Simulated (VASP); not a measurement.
A run of VASP 6.6.1:

POSCAR

```
ZnCo
1.0
    2.5613529390      0.0000000000      0.0000000000
   -1.2806764695      2.2181967132      0.0000000000
    0.0000000000      0.0000000000      4.2415460729
Zn Co
1 1
Direct
    0.6666666667      0.3333333333      0.0000000000
    0.0000000000      0.0000000000      0.5000000000
```

File INCAR.step1:

```
SYSTEM = ZnCo
  PREC = Accurate
  ENCUT = 520
  ISMEAR = 0
  SIGMA = 0.1
  LREAL = .False.
  LASPH = .True.
  NELM = 150
  ISPIN = 2
  MAGMOM = 0 2.07
  LMAXMIX = 4
  NBANDS = 22
  GGA = PE
  ALGO = Normal
  EDIFF = 1E-4
  LWAVE = .True.
  LCHARG = .False.
```

File INCAR.step2:

```
SYSTEM = ZnCo
  PREC = Accurate
  ENCUT = 520
  EDIFF = 1E-6
  ISMEAR = 0
  SIGMA = 0.1
  LREAL = .False.
  LASPH = .True.
  NELM = 150
  ALGO = Normal
  ISIF = 2
  LWAVE = .False.
  LCHARG = .False.
  ISPIN = 2
  MAGMOM = 0 2.07
  LORBIT = 11
  LMAXMIX = 4
  METAGGA = R2SCAN
  LMIXTAU = .True.
  NBANDS = 22
  ISTART = 1
```

KPOINTS

```
regular mesh
0
Gamma
  18 18 10
  0 0 0
```

Potentials or basis: VASP PAW PBE potentials, release 64 (Zn, Co).

Run with:

```sh
$ cat potpaw_PBE.64/Zn/POTCAR potpaw_PBE.64/Co/POTCAR > POTCAR
$ cp INCAR.step1 INCAR
$ mpirun -np 1 vasp_std > vasp.out
$ cp INCAR.step2 INCAR
$ mpirun -np 1 vasp_std > vasp.out
```

Hardware: 1 thread of Intel Xeon 8481C, with other jobs on the host.

Task: Estimate the wall time of this run.

Result: Wall time 9.5 min on 1 thread of Intel Xeon 8481C, with other jobs on the host, peak memory 0.3 GiB. Counts: k points 222.
